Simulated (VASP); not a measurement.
A run of VASP 6.6.1 is set up as follows.

Contents of INCAR:

```
PREC = Accurate
ENCUT = 400
EDIFF = 1E-6
ISMEAR = -1
SIGMA = 0.05
LREAL = Auto
LASPH = T
NELM = 120
ALGO = Normal
ISIF = 2
LWAVE = F
LCHARG = F
GGA = PS
NBANDS = 172
NELECT = 266.0
GGA_COMPAT = F
```

Contents of KPOINTS:

```
Automatic mesh
0
Gamma
  1 1 1
```

The input POSCAR:

```
Si64Au
1.0
   10.8655790000      0.0000000000      0.0000000000
    0.0000000000     10.8655790000      0.0000000000
    0.0000000000      0.0000000000     10.8655790000
Si Au
64 1
Direct
    0.9981200000      0.0002200000      0.9995900000
    0.9974800000      0.9995800000      0.4991600000
    0.9985700000      0.4996600000      0.9997700000
    0.9989700000      0.5013100000      0.5004600000
    0.4975600000      0.0006700000      0.9997800000
    0.4992100000      0.0010600000      0.5004700000
    0.4997500000      0.5018500000      0.9986100000
    0.5113300000      0.5134200000      0.5106000000
    0.1231100000      0.1252000000      0.1241200000
    0.1164700000      0.1185900000      0.6334600000
    0.1191500000      0.6292400000      0.1230200000
    0.1237700000      0.6262300000      0.6251400000
    0.6271100000      0.1212800000      0.1230400000
    0.6241400000      0.1258600000      0.6251400000
    0.6242000000      0.6262900000      0.1244300000
    0.6330700000      0.6351800000      0.6369400000
    0.2471400000      0.2492400000      0.9983500000
    0.2383900000      0.2404700000      0.5084300000
    0.2488600000      0.7505100000      0.0008200000
    0.2482500000      0.7511700000      0.5009400000
    0.7484000000      0.2509600000      0.0008200000
    0.7490800000      0.2503500000      0.5009400000
    0.7490400000      0.7511300000      0.0001300000
    0.7506000000      0.7527000000      0.5005200000
    0.3735100000      0.3756200000      0.1195800000
    0.3750400000      0.3771300000      0.6308700000
    0.3738200000      0.8758000000      0.1251300000
    0.3739200000      0.8764300000      0.6247200000
    0.8737000000      0.3759200000      0.1251300000
    0.8743300000      0.3760200000      0.6247200000
    0.8738900000      0.8760100000      0.1253300000
    0.8745800000      0.8766700000      0.6264800000
    0.2467600000      0.9993800000      0.2481700000
    0.2494600000      0.9981800000      0.7524200000
    0.2441700000      0.5038600000      0.2439000000
    0.2476100000      0.5023800000      0.7507700000
    0.7497300000      0.9992400000      0.2514700000
    0.7487600000      0.0013700000      0.7502400000
    0.7498800000      0.5025300000      0.2486400000
    0.7521500000      0.4993400000      0.7533100000
    0.3710100000      0.1215700000      0.3755000000
    0.3738600000      0.1259800000      0.8747800000
    0.3765900000      0.6306500000      0.3763500000
    0.3734400000      0.6263300000      0.8756500000
    0.8734800000      0.1260900000      0.3754600000
    0.8725700000      0.1261000000      0.8765900000
    0.8737700000      0.6259200000      0.3760500000
    0.8754100000      0.6268800000      0.8765100000
    0.9972800000      0.2488500000      0.2481700000
    0.9960700000      0.2515700000      0.7524300000
    0.9971300000      0.7518400000      0.2514700000
    0.9992800000      0.7508600000      0.7502300000
    0.5017300000      0.2462900000      0.2439300000
    0.5002900000      0.2497000000      0.7507700000
    0.5004300000      0.7519800000      0.2486300000
    0.4972300000      0.7542600000      0.7533200000
    0.1194700000      0.3731100000      0.3754900000
    0.1238800000      0.3759600000      0.8747800000
    0.1239900000      0.8755800000      0.3754600000
    0.1240000000      0.8746700000      0.8765800000
    0.6285500000      0.3786900000      0.3763600000
    0.6242300000      0.3755400000      0.8756400000
    0.6238200000      0.8758700000      0.3760500000
    0.6247800000      0.8775100000      0.8765100000
    0.3762100000      0.3784000000      0.3904400000
```

Potentials or basis: VASP PAW PBE potentials, release 64 (Si, Au).

Launch:

```bash
$ cat potpaw_PBE.64/Si/POTCAR potpaw_PBE.64/Au/POTCAR > POTCAR
$ mpirun -np 1 vasp_gam > vasp.out
```

**Question.** Estimate the largest force.

**Answer.** 0.239 eV/Å.

Forces in eV/Å, atoms in the order of the input:
```
Si   0.002  0.001 -0.038
Si  -0.073 -0.073 -0.039
Si  -0.060  0.036 -0.102
Si  -0.117 -0.077 -0.125
Si   0.036 -0.060 -0.104
Si  -0.075 -0.118 -0.126
Si  -0.076 -0.077 -0.141
Si   0.023  0.024 -0.061
Si  -0.010 -0.010  0.022
Si   0.079  0.081  0.077
Si   0.054  0.024  0.083
Si  -0.001 -0.004  0.021
Si   0.025  0.054  0.082
Si  -0.002 -0.002  0.020
Si   0.003  0.003  0.026
Si  -0.111 -0.108 -0.075
Si   0.102  0.102 -0.155
Si   0.040  0.041 -0.146
Si  -0.018  0.046 -0.114
Si   0.079  0.094 -0.156
Si   0.047 -0.019 -0.112
Si   0.094  0.079 -0.156
Si   0.018  0.018 -0.042
Si   0.081  0.081 -0.037
Si  -0.012 -0.010  0.011
Si   0.014  0.013 -0.006
Si   0.006 -0.002 -0.010
Si   0.020 -0.005  0.010
Si  -0.001  0.005 -0.010
Si  -0.004  0.021  0.010
Si  -0.006 -0.008  0.069
Si   0.007  0.009 -0.121
Si   0.124 -0.110  0.093
Si  -0.001 -0.091  0.031
Si   0.141 -0.128  0.142
Si   0.096 -0.127  0.046
Si   0.064 -0.074 -0.047
Si   0.022 -0.020 -0.002
Si   0.092 -0.128  0.071
Si   0.102  0.013  0.064
Si  -0.021  0.003  0.023
Si  -0.005 -0.020  0.039
Si   0.035 -0.049  0.048
Si   0.031 -0.008  0.034
Si   0.008 -0.023  0.050
Si  -0.011  0.053  0.031
Si  -0.004 -0.001  0.063
Si   0.026 -0.139  0.055
Si  -0.110  0.125  0.093
Si  -0.092 -0.002  0.030
Si  -0.078  0.065 -0.045
Si  -0.019  0.019 -0.001
Si  -0.128  0.142  0.142
Si  -0.129  0.097  0.047
Si  -0.128  0.093  0.072
Si   0.012  0.102  0.063
Si   0.002 -0.021  0.024
Si  -0.018 -0.006  0.039
Si  -0.022  0.007  0.049
Si   0.053 -0.008  0.031
Si  -0.051  0.035  0.047
Si  -0.008  0.031  0.034
Si   0.000 -0.005  0.063
Si  -0.140  0.027  0.057
Au  -0.007 -0.006 -0.043
```

Caveat: the k points lie up to 0.58 Å⁻¹ apart; the cell carries a net charge on a neutralising background, which shifts energy and pressure; the PAW data sets were made with another functional, which shifts forces and pressure a little.

The PBEsol single point behind this (65 atoms in its input) took 3.3 min (wall time) on one MPI rank of AMD EPYC 7R43 (Zen 3). The host was shared with other jobs.
